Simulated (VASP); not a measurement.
# WSeS in VASP: single point with PBEsol+D4

Aim: the single point of WSeS with PBEsol+D4.

Everything below comes from runs of VASP 6.6.1. Logs are shortened: lines on timing, memory, paths and dates and some standing lists are left out, and cuts for length are marked.

## Step 1: The cell of the first run

The cell holds a slab with vacuum, 3 atoms: a = 3.187 Å, b = 3.187 Å, c = 24.600 Å, α = 90.00°, β = 90.00°, γ = 120.00°.

## Step 2: Single point, PBEsol+D4

INCAR

```
ALGO = Normal ; DIPOL = 0.5 0.5 0.637
EDIFF = 1E-6 ; ENCUT = 400
GGA = PS ; GGA_COMPAT = False
IDIPOL = 3 ; ISIF = 2
ISMEAR = 0 ; IVDW = 13
LASPH = True ; LCHARG = False
LDIPOL = True ; LREAL = False
LWAVE = False ; NBANDS = 20
NELM = 120 ; NELMDL = -8
PREC = Accurate ; SIGMA = 0.04
```

KPOINTS

```
k-points
0
Gamma
  12 12 1
```

POSCAR

```
WSeS
1.0
    3.1874516748      0.0000000000      0.0000000000
   -1.5937258374      2.7604141237      0.0000000000
    0.0000000000      0.0000000000     24.6000000000
S W Se
1 1 1
Direct
    0.6666666667      0.3333333333      0.5725634695
    0.3333333333      0.6666666667      0.6350450753
    0.6666666667      0.3333333333      0.7046209351
```

Potentials or basis: VASP PAW PBE potentials, release 64 (S, W_sv, Se).

The run is started by

```console
> cat potpaw_PBE.64/S/POTCAR potpaw_PBE.64/W_sv/POTCAR potpaw_PBE.64/Se/POTCAR > POTCAR
> mpirun -np 1 vasp_std > vasp.out
```

OUTCAR:

```text
EDIFF = 1E-6
   ENCUT = 400
   GGA = PS
   ISIF = 2
   ISMEAR = 0
   IVDW = 13
   LASPH = True
   LREAL = False
   NELM = 120
   NELMDL = -8
   PREC = Accurate

 ion  position               nearest neighbor table
   1  0.667  0.333  0.573-   2 2.40   2 2.40   2 2.40
   2  0.333  0.667  0.635-   1 2.40   1 2.40   1 2.40   3 2.51   3 2.51   3 2.51
   3  0.667  0.333  0.705-   2 2.51   2 2.51   2 2.51

  LATTYP: Found a hexagonal cell.
 ALAT       =     3.1874516748
 C/A-ratio  =     7.7177640667

  Lattice vectors:

 A1 = (   3.1874516748,   0.0000000000,   0.0000000000)
 A2 = (  -1.5937258374,   2.7604141237,   0.0000000000)
 A3 = (   0.0000000000,   0.0000000000,  24.6000000000)

Analysis of symmetry for initial positions (statically):
=====================================================================
 Subroutine PRICEL returns:
 Original cell was already a primitive cell.

 Routine SETGRP: Setting up the symmetry group for a
 hexagonal supercell.

 Subroutine GETGRP returns: Found  6 space group operations
 (whereof  6 operations were pure point group operations)
 out of a pool of 24 trial point group operations.

The static configuration has the point symmetry C_3v.

Analysis of symmetry for dynamics (positions and initial velocities):
=====================================================================
 Subroutine PRICEL returns:
 Original cell was already a primitive cell.

 Routine SETGRP: Setting up the symmetry group for a
 hexagonal supercell.

 Subroutine GETGRP returns: Found  6 space group operations
 (whereof  6 operations were pure point group operations)
 out of a pool of 24 trial point group operations.

The dynamic configuration has the point symmetry C_3v.

 Subroutine INISYM returns: Found  6 space group operations
 (whereof  6 operations are pure point group operations),
 and found     1 'primitive' translations

----------------------------------------------------------------------------------------

                                     Primitive cell

  volume of cell :     216.4477

  direct lattice vectors                    reciprocal lattice vectors
     3.187451675  0.000000000  0.000000000     0.313730247  0.181132242  0.000000000
    -1.593725837  2.760414124  0.000000000     0.000000000  0.362264485  0.000000000
     0.000000000  0.000000000 24.600000000     0.000000000  0.000000000  0.040650407

  length of vectors
     3.187451675  3.187451675 24.600000000     0.362264485  0.362264485  0.040650407

  position of ions in fractional coordinates (direct lattice)
     0.666666667  0.333333333  0.572563469
[... 82 lines left out ...]
   POTIM  = 0.5000    time-step for ionic-motion
   TEBEG  =    0.0;   TEEND  =   0.0 temperature during run
   PSTRESS=    0.0 pullay stress
   NELECT =      26.0000    total number of electrons
   NUPDOWN=      -1.0000    fix difference up-down
   EMIN   =  10.00;   EMAX   =-10.00  energy-range for DOS
   EFERMI =   0.00;   METHOD = LEGACY
   ISMEAR =     0;   SIGMA  =   0.04  broadening in eV -4-tet -1-fermi 0-gaus
   EFERMI_NEDOS =   21; number of points for ismear=-14 and -15
   IALGO  =     38    algorithm
   IMIX   =      4    mixing-type and parameters
     AMIX     =   0.40;   BMIX     =  1.00
     AMIX_MAG =   1.60;   BMIX_MAG =  1.00
  volume/ion in A,a.u.               =      72.15       486.89
  Fermi-wavevector in a.u.,A,eV,Ry     =   0.807759  1.526443  8.877449  0.652474
  Thomas-Fermi vector in A             =   1.916438
   LORBIT       =      0    0 simple, 1 ext, 2 COOP (PROOUT), +10 PAW based schemes
   GGA     = PS    functional components
   LHFCALC =     F    Hartree Fock is set to
   AEXX    =    0.0000 exact exchange contribution
   IVDW    =    13    specifies the selected vdW correction
   LEPSILON=     F    determine dielectric tensor
   LRPA    =     F    only Hartree local field effects (RPA)
 non-spin polarized calculation
 Gauss-broadening in eV      SIGMA  =   0.04
  energy-cutoff  :      400.00
  volume of cell :      216.45
 maximum number of plane-waves:      3961
 NGX is ok and might be reduce to    24
   NGX = 11   NGY = 11   NGZ = 81

 dipolmoment           0.000000      0.000000      0.000018 electrons x Angstroem

 number of electron      26.0000003 magnetization

 dipolmoment           0.000000      0.000000     -0.033261 electrons x Angstroem

 Free energy of the ion-electron system (eV)
  ---------------------------------------------------
  ext. energy  EPLUGINS =         0.00000000
  ---------------------------------------------------
  free energy    TOTEN  =       -24.20820331 eV

  energy without entropy =      -24.20820331  energy(sigma->0) =      -24.20820331

 E-fermi :  -2.0487     XC(G=0):  -3.2620

 val. band max:       -2.3634609851   @ k =   0.3333   0.3333   0.0000
 cond. band min:      -0.5588974714   @ k =   0.1667   0.1667   0.0000
 fundamental gap:      1.8045635136
 Fermi energy:        -2.0487116523

 k-point     1 :       0.0000    0.0000    0.0000
  band No.  band energies     occupation
      1     -76.2296      2.00000
      2     -40.5198      2.00000
      3     -40.3233      2.00000
      4     -40.3233      2.00000
      5     -17.3554      2.00000
      6     -15.7777      2.00000
[... 426 lines left out ...]
     19       4.5963      0.00000
     20       6.8165      0.00000

------------------------ aborting loop because EDIFF is reached ----------------------------------------

 vacuum level on the upper side and lower side of the slab       (xc-potential included)        -0.346         0.326

  DFT-D4 for vdW energy calculation

  Edisp (eV):   -0.55608

  FORCE on cell =-STRESS in cart. coord.  units (eV):
  Direction    XX          YY          ZZ          XY          YZ          ZX
  --------------------------------------------------------------------------------------
  -------------------------------------------------------------------------------------
  Total       0.16142     0.16142     0.15644     0.00000     0.00000     0.00000
  in kB       1.19483     1.19483     1.15799     0.00000     0.00000     0.00000
  external pressure =        1.18 kB  Pullay stress =        0.00 kB

 VOLUME and BASIS-vectors are now :
 -----------------------------------------------------------------------------
  energy-cutoff  :      400.00
  volume of cell :      216.45
      direct lattice vectors                 reciprocal lattice vectors
     3.187451675  0.000000000  0.000000000     0.313730247  0.181132242  0.000000000
    -1.593725837  2.760414124  0.000000000     0.000000000  0.362264485  0.000000000
     0.000000000  0.000000000 24.600000000     0.000000000  0.000000000  0.040650407

 POSITION                                       TOTAL-FORCE (eV/Angst)
 -----------------------------------------------------------------------------------
      1.59373      0.92014     14.08506         0.000000     -0.000000     -0.046757
     -0.00000      1.84028     15.62211        -0.000000     -0.000000     -0.014289
      1.59373      0.92014     17.33368        -0.000000      0.000000      0.061046
 -----------------------------------------------------------------------------------
    total drift:                                0.000000      0.000000     -0.000145

  FREE ENERGIE OF THE ION-ELECTRON SYSTEM (eV)
  ---------------------------------------------------
  free  energy   TOTEN  =       -24.7642840486 eV

  energy  without entropy=      -24.7642840486  energy(sigma->0) =      -24.76428405

 vacuum level on the upper side and lower side of the slab         2.650         3.344
```

stdout:

```text
POSCAR found type information on POSCAR S W Se
 POSCAR found :  3 types and       3 ions
 scaLAPACK will be used
 -----------------------------------------------------------------------------
|                                                                             |
|                                                                             |
|     You enforced a specific xc type in the INCAR file but a different       |
|     I HOPE YOU KNOW WHAT YOU ARE DOING!                                     |
|                                                                             |
 -----------------------------------------------------------------------------

 LDA part: xc-table for (Slater+PW92), standard interpolation
 POSCAR, INCAR and KPOINTS ok, starting setup
 FFT: planning ... GRIDC
 FFT: planning ... GRID_SOFT
 FFT: planning ... GRID
 WAVECAR not read
 entering main loop
```

Wall time 75 s (1 thread of Intel Xeon 6975P-C (Granite Rapids), shared host); peak memory 0.31 GiB.

Results:

```yaml
Free_energy: -24.7643 eV
Largest_force: 0.061 eV/Å
Band_gap_on_the_k_mesh: 1.80 eV (least direct gap 1.91 eV)
Dispersion_energy_per_atom: -0.185 eV
```

Forces in eV/Å, atoms in the order of the input:
```
S    0.000  0.000 -0.047
W    0.000  0.000 -0.014
Se   0.000  0.000  0.061
```

Caveat: the PAW data sets were made with another functional, which shifts forces and pressure a little; spin-orbit coupling is left out, which moves the levels of the heavy elements.
